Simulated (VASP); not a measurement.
# Zr (P6/mmm) in VASP: single point with PBE

Aim: the single point of Zr with PBE.

Program: VASP 6.6.1. These are calculated values, not measurements. Logs are shortened: lines on timing, memory, paths and dates and some standing lists are left out, and cuts for length are marked.

## (1) The cell of the first run

It takes space group P6/mmm (No. 191, hexagonal). Conventional cell: a = 2.680 Å, b = 2.680 Å, c = 2.609 Å, α = 90.00°, β = 90.00°, γ = 120.00°. Within 3.4 Å of Zr (site symmetry 6/mmm) lie 8 Zr at 2.61 to 2.68 Å.

This isn't the form of Zr at room conditions, which is hcp.

## (2) Single point, PBE (16.23 Å³/atom)

The input, INCAR:

```
SYSTEM = Zr
ALGO = Normal
EDIFF = 1E-6
ENCUT = 500
GGA = PE
GGA_COMPAT = .FALSE.
ISIF = 2
ISMEAR = -1
LASPH = .TRUE.
LCHARG = .FALSE.
LREAL = .FALSE.
LWAVE = .FALSE.
NBANDS = 12
NELM = 120
PREC = Accurate
SIGMA = 0.1
```

The input, KPOINTS:

```
k-points
0
G
  16 16 14
  0 0 0
```

The input, POSCAR:

```
Zr
1.0
    2.6801982505      0.0000000000      0.0000000000
   -1.3400991253      2.3211197721      0.0000000000
    0.0000000000      0.0000000000      2.6090060449
Zr
1
Direct
    0.0000000000      0.0000000000      0.0000000000
```

Potentials or basis: VASP PAW PBE potentials, release 64 (Zr_sv).

Started as:

```console
cat potpaw_PBE.64/Zr_sv/POTCAR > POTCAR
mpirun -np 1 vasp_std > vasp.out
```

OUTCAR:

```text
SYSTEM = Zr
   EDIFF = 1E-6
   ENCUT = 500
   GGA = PE
   ISIF = 2
   ISMEAR = -1
   LASPH = .TRUE.
   LREAL = .FALSE.
   NELM = 120
   PREC = Accurate

 ion  position               nearest neighbor table
   1  0.000  0.000  0.000-

  LATTYP: Found a hexagonal cell.
 ALAT       =     2.6801982505
 C/A-ratio  =     0.9734377091

  Lattice vectors:

 A1 = (   2.6801982505,   0.0000000000,   0.0000000000)
 A2 = (  -1.3400991253,   2.3211197721,   0.0000000000)
 A3 = (   0.0000000000,   0.0000000000,   2.6090060449)

Analysis of symmetry for initial positions (statically):
=====================================================================
 Subroutine PRICEL returns:
 Original cell was already a primitive cell.

 Routine SETGRP: Setting up the symmetry group for a
 hexagonal supercell.

 Subroutine GETGRP returns: Found 24 space group operations
 (whereof 24 operations were pure point group operations)
 out of a pool of 24 trial point group operations.

The static configuration has the point symmetry D_6h.

Analysis of symmetry for dynamics (positions and initial velocities):
=====================================================================
 Subroutine PRICEL returns:
 Original cell was already a primitive cell.

 Routine SETGRP: Setting up the symmetry group for a
 hexagonal supercell.

 Subroutine GETGRP returns: Found 24 space group operations
 (whereof 24 operations were pure point group operations)
 out of a pool of 24 trial point group operations.

The dynamic configuration has the point symmetry D_6h.

 Subroutine INISYM returns: Found 24 space group operations
 (whereof 24 operations are pure point group operations),
 and found     1 'primitive' translations

----------------------------------------------------------------------------------------

                                     Primitive cell

  volume of cell :      16.2308

  direct lattice vectors                    reciprocal lattice vectors
     2.680198251  0.000000000  0.000000000     0.373106728  0.215413270  0.000000000
    -1.340099125  2.321119772  0.000000000     0.000000000  0.430826540  0.000000000
     0.000000000  0.000000000  2.609006045     0.000000000  0.000000000  0.383287728

  length of vectors
     2.680198251  2.680198251  2.609006045     0.430826540  0.430826540  0.383287728

  position of ions in fractional coordinates (direct lattice)
     0.000000000  0.000000000  0.000000000

  ion indices of the primitive-cell ions
   primitive index   ion index
                 1           1

----------------------------------------------------------------------------------------

 KPOINTS: k-points

Automatic generation of k-mesh.
 Grid dimensions read from file:
 generate k-points for:   16   16   14

 Generating k-lattice:

  Cartesian coordinates                     Fractional coordinates (reciprocal lattice)
     0.023319171  0.013463329  0.000000000     0.062500000  0.000000000  0.000000000
     0.000000000  0.026926659  0.000000000     0.000000000  0.062500000  0.000000000
     0.000000000  0.000000000  0.027377695     0.000000000  0.000000000  0.071428571

  Length of vectors
     0.026926659  0.026926659  0.027377695

  Shift w.r.t. Gamma in fractional coordinates (k-lattice)
     0.000000000  0.000000000  0.000000000

 Subroutine IBZKPT returns following result:
 ===========================================

 Found    240 irreducible k-points:

 Following reciprocal coordinates:
            Coordinates               Weight
  0.000000  0.000000  0.000000      1.000000
  0.062500 -0.000000  0.000000      6.000000
  0.125000 -0.000000  0.000000      6.000000
  0.187500 -0.000000  0.000000      6.000000
  0.250000 -0.000000  0.000000      6.000000
  0.312500  0.000000  0.000000      6.000000
[... 16 lines left out ...]
  0.187500  0.187500  0.000000      6.000000
  0.250000  0.187500  0.000000     12.000000
 [... further k-points ...]
   k-points           NKPTS =    240   k-points in BZ     NKDIM =    240   number of bands    NBANDS=     12
   number of dos      NEDOS =    301   number of ions     NIONS =      1
   total plane-waves  NPLWV =   8000
   dimension x,y,z NGX =    20 NGY =   20 NGZ =   20
   dimension x,y,z NGXF=    40 NGYF=   40 NGZF=   40
   ions per type =               1
   NGX,Y,Z   is equivalent  to a cutoff of  12.41, 12.41, 12.74 a.u.
   NGXF,Y,Z  is equivalent  to a cutoff of  24.81, 24.81, 25.49 a.u.
 SYSTEM =  Zr
   PREC   = accura    normal or accurate (medium, high low for compatibility)
   ISTART =      0    job   : 0-new  1-cont  2-samecut
   ICHARG =      2    charge: 1-file 2-atom 10-const
   ISPIN  =      1    spin polarized calculation?
   LNONCOLLINEAR =      F non collinear calculations
   LSORBIT =      F    spin-orbit coupling
   LASPH  =      T    aspherical Exc in radial PAW
   ENCUT  =  500.0 eV  36.75 Ry    6.06 a.u.   4.89  4.89  4.76*2*pi/ulx,y,z
   NELM   =    120;   NELMIN=  2; NELMDL= -5     # of ELM steps
   EDIFF  = 0.1E-05   stopping-criterion for ELM
   LREAL  =      F    real-space projection
   EDIFFG = 0.1E-04   stopping-criterion for IOM
   NSW    =      0    number of steps for IOM
   IBRION =     -1    ionic relax: 0-MD 1-quasi-New 2-CG
   NFREE  =      0    steps in history (QN), initial steepest desc. (CG)
   ISIF   =      2    stress and relaxation
   ISYM   =      2    0-nonsym 1-usesym 2-fastsym
   POTIM  = 0.5000    time-step for ionic-motion
   TEBEG  =    0.0;   TEEND  =   0.0 temperature during run
   PSTRESS=    0.0 pullay stress
   NELECT =      12.0000    total number of electrons
   NUPDOWN=      -1.0000    fix difference up-down
   EMIN   =  10.00;   EMAX   =-10.00  energy-range for DOS
   EFERMI =   0.00;   METHOD = LEGACY
   ISMEAR =    -1;   SIGMA  =   0.10  broadening in eV -4-tet -1-fermi 0-gaus
   EFERMI_NEDOS =   21; number of points for ismear=-14 and -15
   IALGO  =     38    algorithm
   IMIX   =      4    mixing-type and parameters
     AMIX     =   0.40;   BMIX     =  1.00
     AMIX_MAG =   1.60;   BMIX_MAG =  1.00
  volume/ion in A,a.u.               =      16.23       109.53
  Fermi-wavevector in a.u.,A,eV,Ry     =   1.480319  2.797398 29.815061  2.191345
  Thomas-Fermi vector in A             =   2.594368
   LORBIT       =      0    0 simple, 1 ext, 2 COOP (PROOUT), +10 PAW based schemes
   GGA     = PE    functional components
   LHFCALC =     F    Hartree Fock is set to
   AEXX    =    0.0000 exact exchange contribution
   IVDW    =     0    specifies the selected vdW correction
   LEPSILON=     F    determine dielectric tensor
   LRPA    =     F    only Hartree local field effects (RPA)
 non-spin polarized calculation
  energy-cutoff  :      500.00
  volume of cell :       16.23
 maximum number of plane-waves:       429
 NGX is ok and might be reduce to    20

 number of electron      12.0000000 magnetization

 Free energy of the ion-electron system (eV)
  ---------------------------------------------------
  ext. energy  EPLUGINS =         0.00000000
  ---------------------------------------------------
  free energy    TOTEN  =        -7.08566927 eV

  energy without entropy =       -7.06487763  energy(sigma->0) =       -7.07527345

 E-fermi :  13.2483     XC(G=0): -12.7976

 val. band max:       13.2461024056   @ k =   0.1250   0.0625   0.3571
 cond. band min:      13.2833949709   @ k =   0.1875  -0.0000   0.0000
 fundamental gap:      0.0372925654
 Fermi energy:        13.2482717024

 k-point     1 :       0.0000    0.0000    0.0000
  band No.  band energies     occupation
      1     -35.3099      2.00000
      2     -11.8158      2.00000
      3     -11.4752      2.00000
      4     -11.4752      2.00000
      5       7.9312      2.00000
      6      10.3063      2.00000
      7      14.5239      0.00001
      8      14.5239      0.00001
      9      21.7320      0.00000
     10      21.7320      0.00000
     11      25.1797      0.00000
     12      28.9371      0.00000

 k-point     2 :       0.0625   -0.0000    0.0000
  band No.  band energies     occupation
      1     -35.2853      2.00000
      2     -11.7994      2.00000
      3     -11.6242      2.00000
      4     -11.5064      2.00000
      5       8.1212      2.00000
      6      10.4266      2.00000
      7      14.2544      0.00009
      8      14.7188      0.00000
      9      21.3270      0.00000
     10      21.6787      0.00000
     11      25.7372      0.00000
     12      29.4621      0.00000

 k-point     3 :       0.1250   -0.0000    0.0000
  band No.  band energies     occupation
      1     -35.2146      2.00000
      2     -12.0357      2.00000
      3     -11.7524      2.00000
      4     -11.5942      2.00000
      5       8.6197      2.00000
      6      10.7663      2.00000
      7      13.6597      0.03216
      8      15.2940      0.00000
      9      20.3832      0.00000
     10      21.5304      0.00000
     11      27.2176      0.00000
     12      30.7326      0.00000
[... 286 lines left out ...]
 k-point    23 :       0.1875    0.1875    0.0000
  band No.  band energies     occupation
      1     -34.8106      2.00000
      2     -13.7837      2.00000
      3     -12.3595      2.00000
      4     -11.4900      2.00000
      5      10.9530      2.00000
      6      11.8978      2.00000
      7      12.7967      1.97836
      8      17.5240      0.00000
      9      19.7717      0.00000
     10      20.1552      0.00000
     11      28.0667      0.00000
     12      28.5063      0.00000

 k-point    24 :       0.2500    0.1875    0.0000
  band No.  band energies     occupation
      1     -34.7023      2.00000
      2     -14.1208      2.00000
      3     -12.6371      2.00000
      4     -11.4212      2.00000
      5      11.3800      2.00000
      6      11.8070      2.00000
      7      13.6298      0.04312
      8      17.0899      0.00000
      9      19.6672      0.00000
     10      21.0098      0.00000
     11      27.2554      0.00000
     12      27.8565      0.00000

 [... further k-points ...]
[... 5 lines left out ...]
  --------------------------------------------------------------------------------------
  -------------------------------------------------------------------------------------
  Total        6.1972180      6.1972180      6.1930827     -0.0000000     -0.0000000     -0.0000000
  in kB      611.7412977    611.7412977    611.3330938     -0.0000000     -0.0000000     -0.0000000
  external PRESSURE =     611.6052297 kB  Pullay stress =       0.0000000 kB

 VOLUME and BASIS-vectors are now :
 -----------------------------------------------------------------------------
  energy-cutoff  :      500.00
  volume of cell :       16.23
      direct lattice vectors                 reciprocal lattice vectors
     2.680198251  0.000000000  0.000000000     0.373106728  0.215413270  0.000000000
    -1.340099125  2.321119772  0.000000000     0.000000000  0.430826540  0.000000000
     0.000000000  0.000000000  2.609006045     0.000000000  0.000000000  0.383287728

 POSITION                                       TOTAL-FORCE (eV/Angst)
 -----------------------------------------------------------------------------------
      0.00000      0.00000      0.00000        -0.000000      0.000000      0.000000
 -----------------------------------------------------------------------------------
    total drift:                               -0.000000      0.000000      0.000000

  FREE ENERGIE OF THE ION-ELECTRON SYSTEM (eV)
  ---------------------------------------------------
  free  energy   TOTEN  =        -7.0856692746 eV

  energy  without entropy=       -7.0648776300  energy(sigma->0) =       -7.07527345
```

Run time: 56 s. Hardware: 1 thread of Intel Xeon 8481C, shared host; peak memory 0.16 GiB.

What came out:

```yaml
Free_energy: -7.0857 eV
Pressure: 61.2 GPa
Band_gap_on_the_k_mesh: zero (bands 6 and 7 overlap by 2.09 eV)
```

Levels at points of the mesh, in eV from the Fermi level:
| k point | band 3 | band 4 | band 5 | band 6 | band 7 | band 8 | band 9 | band 10 |
| --- | --- | --- | --- | --- | --- | --- | --- | --- |
| (0.00, 0.00, 0.00) | -24.72 | -24.72 | -5.32 | -2.94 | 1.28 | 1.28 | 8.48 | 8.48 |
| (0.50, 0.00, 0.00) | -25.49 | -24.62 | -4.09 | -0.94 | 2.91 | 3.27 | 7.26 | 9.34 |
| (0.00, 0.00, 0.50) | -24.45 | -24.45 | -2.04 | 1.42 | 2.31 | 2.31 | 4.23 | 4.23 |
| (0.50, 0.00, 0.50) | -27.24 | -25.17 | -4.97 | -2.36 | 2.15 | 7.00 | 9.80 | 10.56 |

Caveat: the cell stands under pressure.

The gap in the log of VASP goes by the Fermi energy; the results here count the filled bands.